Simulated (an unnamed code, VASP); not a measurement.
ZnS: VASP beside the unnamed code

Contents of INCAR:

```
SYSTEM = ZnS
PREC = Accurate
ENCUT = 500
EDIFF = 1E-6
ISMEAR = -1
SIGMA = 0.1
LREAL = .False.
LASPH = .True.
NELM = 120
ALGO = Normal
ISIF = 2
LWAVE = .False.
LCHARG = .False.
GGA = PE
NBANDS = 16
GGA_COMPAT = .False.
```

File KPOINTS:

```
regular mesh
0
Gamma
  8 8 8
  0 0 0
```

Contents of POSCAR:

```
ZnS
1.0
    0.0000000000      2.7065460000      2.7065460000
    2.7065460000      0.0000000000      2.7065460000
    2.7065460000      2.7065460000      0.0000000000
S Zn
1 1
Direct
    0.0000000000      0.0000000000      0.0000000000
    0.2500000000      0.2500000000      0.2500000000
```

Input for the unnamed code:

```yaml
crystal:
  lattice:
    - [0.0, 2.706546, 2.706546]
    - [2.706546, 0.0, 2.706546]
    - [2.706546, 2.706546, 0.0]
  atoms:
    - { symbol: S, position: [0.0, 0.0, 0.0] }
    - { symbol: Zn, position: [0.25, 0.25, 0.25] }
  symmetry: { tolerance: 0.0003 }
kpoints:
  mp_grid: { grid: [8, 8, 8], shift: [0, 0, 0] }
  band_path:
    path:
      - [0.0, 0.0, 0.0]
      - [-0.5, -0.5, 0.0]
      - [-0.375, -0.375, 0.25]
      - [-0.375, 0.0, 0.375]
      - [0.0, 0.0, 0.0]
      - [0.0, 0.0, 0.5]
      - [-0.5, -0.25, 0.25]
      - [-0.5, -0.5, 0.0]
    npoints: 8
magnetization:
  spin_polarized: false
scf:
  occupations: { method: fermi_dirac }
  lower_state_search: "off"
  max_iter: 200
hamiltonian:
  pseudopotentials: { kind: paw }
  xc: pbe
basis:
  ecutwfc: 420
  fft_grid_basis: typed
output:
  forces: true
  stress: true
  eigenvalues: true
  bader: true
  populations: true
  elf: true
  write_potential: true
  volumetric_format: npy
  dos:
    e_range: [-12, 8]
    de: 0.05
    projected: { site_lists: { S: [S], Zn: [Zn] } }
checkpoint:
  read: saved_state
```

Alike in both runs: task single point; functional PBE; k mesh 8 × 8 × 8; no spin polarisation.

```csv
,VASP,unnamed code
version,VASP 6.6.1,unnamed code
potentials or method,"VASP PAW PBE potentials, release 64 (S, Zn), cutoff 500 eV",PAW plane waves
occupations,"fermi-dirac, width 0.1 eV",fermi-dirac
valence electrons in the cell,18,18
```

|  | VASP | unnamed code | unnamed code less VASP |
| --- | --- | --- | --- |
| pressure (GPa) | 1.4 | 1.2 | -0.15 |
